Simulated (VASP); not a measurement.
Set up this calculation in VASP 6.6.1, as the native input.

```
Task                   : single point
Functional             : PBEsol
Potentials or basis    : VASP PAW PBE potentials, release 64 (Cd, Se, Te, Zn)
Cutoff                 : 400 eV
k mesh                 : 6 × 6 × 1
Occupations            : fermi-dirac, width 0.05 eV
Spin                   : no spin polarisation
Dipole correction      : no
Further INCAR settings : ALGO = Normal; EDIFF = 1e-06; NBANDS = 66
```

The structure of ZnCd5TeSe5 (an interface model) lies in POSCAR:

```
ZnCd5TeSe5
1.0
    3.0329650000      3.0329650000      0.0000000000
   -3.0329650000      3.0329650000      0.0000000000
    0.0000000000      0.0000000000     18.2889727154
Cd Se Te Zn
5 5 1 1
Direct
    0.0000000000      0.0000000000      0.0016300000
    0.0000000000      0.0000000000      0.3357900000
    0.0000000000      0.0000000000      0.6694780000
    0.5000000000      0.5000000000      0.1689370000
    0.5000000000      0.5000000000      0.5026420000
    0.5000000000      0.0000000000      0.0852390000
    0.5000000000      0.0000000000      0.4191130000
    0.5000000000      0.0000000000      0.7534530000
    0.0000000000      0.5000000000      0.2522260000
    0.0000000000      0.5000000000      0.5860070000
    0.0000000000      0.5000000000      0.9052930000
    0.5000000000      0.5000000000      0.8235640000
```

One way to write it, as run:

INCAR

```
PREC = Accurate ; ENCUT = 400
EDIFF = 1E-6 ; ISMEAR = -1
SIGMA = 0.05 ; LREAL = F
LASPH = T ; NELM = 120
ALGO = Normal ; ISIF = 2
LWAVE = F ; LCHARG = F
GGA = PS ; NBANDS = 66
GGA_COMPAT = F
```

KPOINTS

```
Automatic mesh
0
Gamma
  6 6 1
```

Potentials or basis: VASP PAW PBE potentials, release 64 (Cd, Se, Te, Zn).

Run with:

```console
$ cat potpaw_PBE.64/Cd/POTCAR potpaw_PBE.64/Se/POTCAR potpaw_PBE.64/Te/POTCAR potpaw_PBE.64/Zn/POTCAR > POTCAR
$ mpirun -np 1 vasp_std > vasp.out
```

Results of the run:

```json
{
 "Pressure": "0.0 GPa",
 "Largest force": "0.021 eV/Å",
 "Band gap on the k mesh": "0.39 eV"
}
```

Caveat: semilocal functionals underestimate gaps, and a narrow one can read as zero; the PAW data sets were made with another functional, which shifts forces and pressure a little; spin-orbit coupling is left out, which moves the levels of the heavy elements.

It took 6.2 min on 1 thread of Oxide Virtual Turin-like Processor (shared host), peak memory 0.41 GiB.
